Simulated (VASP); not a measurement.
Be2ZnSe3:

```xyz
6
Lattice="3.7728 0.0000 0.0000 -1.8864 3.2673 0.0000 0.0000 0.0000 9.2414" Properties=species:S:1:pos:R:3 pbc="T T T"
Be    0.0000    0.0000    0.0000
Be    1.8864    1.0891    3.0805
Zn    0.0000    2.1782    6.1609
Se    0.0000    0.0000    6.9310
Se    0.0000    2.1782    3.8506
Se    1.8864    1.0891    0.7701
```

| Quantity | Value |
| --- | --- |
| Program | VASP 6.6.1 |
| Task | relaxation of cell and atoms |
| Functional | PBE |
| Potentials or basis | VASP PAW PBE potentials, release 64 (Be, Zn, Se) |
| Cutoff | 600 eV |
| k mesh | 6 × 6 × 2 |
| Occupations | gaussian, width 0.1 eV |
| Spin | no spin polarisation |

At the start: pressure 3.1 GPa; volume 18.99 Å³/atom.

Where does the relaxation end?

Over 9 steps the energy falls by 56.1 meV/atom and the volume is 19.45 Å³/atom (+2.5 %); space group P3m1 (No. 156, to 0.1 Å) before and after.

The path:
```
step  energy change (eV)  largest force (eV/Å)  pressure (GPa)  volume (Å³)
   1              0.0000                1.8668            3.05       113.92
   2             -0.2380                0.7042           -1.43       119.99
   3             -0.2411                0.5637           -1.89       120.78
   4             -0.3024                0.4346           -0.46       117.77
   5             -0.3128                0.5033            0.45       116.03
   6             -0.3327                0.1659            0.25       116.14
   7             -0.3363                0.0638            0.18       116.21
   8             -0.3363                0.0644            0.19       116.22
   9             -0.3368                0.0112           -0.12       116.72
```

Final structure:
```
Be Zn Se
1.0
     3.79861    0.00000    0.00000
    -1.89931    3.28969    0.00000
     0.00000    0.00000    9.34063
Be Zn Se
2 1 3
Cartesian
  3.7986 0.0000 0.0810
  1.8993 1.0966 3.0279
  0.0000 2.1931 6.1944
  0.0000 0.0000 7.1941
  0.0000 2.1931 3.7328
  1.8993 1.0966 0.7863
```

Run time: the PBE cell relaxation behind this (6 atoms in its input) took 3.5 min (wall time) on one MPI rank of AMD EPYC 7R13 (Zen 3). Launch command: `mpirun -np 1 vasp_std > vasp.out`. The host was shared with other jobs, which can slow a run.
